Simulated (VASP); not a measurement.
Here is a VASP 6.6.1 calculation.

File INCAR:

```
  AGGAC = 0.0
  ALGO = Normal
  EDIFF = 1E-6
  ENCUT = 520
  GGA = RE
  ISIF = 2
  ISMEAR = -1
  ISPIN = 2
  LASPH = T
  LCHARG = T
  LELF = T
  LMAXMIX = 4
  LORBIT = 11
  LREAL = F
  LUSE_VDW = T
  LVACPOTAV = T
  LVHAR = T
  LWAVE = F
  MAGMOM = 1 1 1 1 1 0 0
  NBANDS = 42
  NELM = 150
  PREC = Accurate
  SIGMA = 0.05
```

The input KPOINTS:

```
k-points
0
Gamma
  12 12 1
```

The input POSCAR:

```
Ni5C2
1.0
    2.4920000000      0.0000000000      0.0000000000
   -1.2460000000      2.1581353062      0.0000000000
    0.0000000000      0.0000000000     24.3360000000
Ni C
5 2
Direct
    0.0000000000      0.0000000000      0.2670940171
    0.3333333333      0.6666666667      0.3506738988
    0.6666666667      0.3333333333      0.4342537804
    0.0000000000      0.0000000000      0.5178336621
    0.3333333333      0.6666666667      0.6014135437
    0.3333333333      0.6666666667      0.7329059829
    0.6666666667      0.3333333333      0.7329059829
```

Potentials or basis: VASP PAW PBE potentials, release 64 (Ni, C).

The run is started by

```sh
$ cat potpaw_PBE.64/Ni/POTCAR potpaw_PBE.64/C/POTCAR > POTCAR
$ mpirun -np 1 vasp_std > vasp.out
```

Q: Predict the largest force.

A: 0.134 eV/Å.

Q: What does it give for the net moment?

A: 3.30 μB per cell.

Q: Estimate the site moments.

A: Ni +0.67, +0.68, +0.66 (each value once); C -0.00, +0.01 μB.

Forces in eV/Å, atoms in the order of the input:
```
Ni   0.000  0.000 -0.134
Ni   0.000  0.000 -0.106
Ni   0.000  0.000  0.007
Ni   0.000  0.000  0.096
Ni   0.000  0.000  0.043
C    0.000  0.000  0.022
C    0.000  0.000  0.072
```

Caveat: the PAW data sets were made with another functional, which shifts forces and pressure a little.

The vdW-DF single point behind this (7 atoms in its input) took 11 min of wall time on one MPI rank of Intel Xeon 6975P-C (Granite Rapids). The host was shared with other jobs.
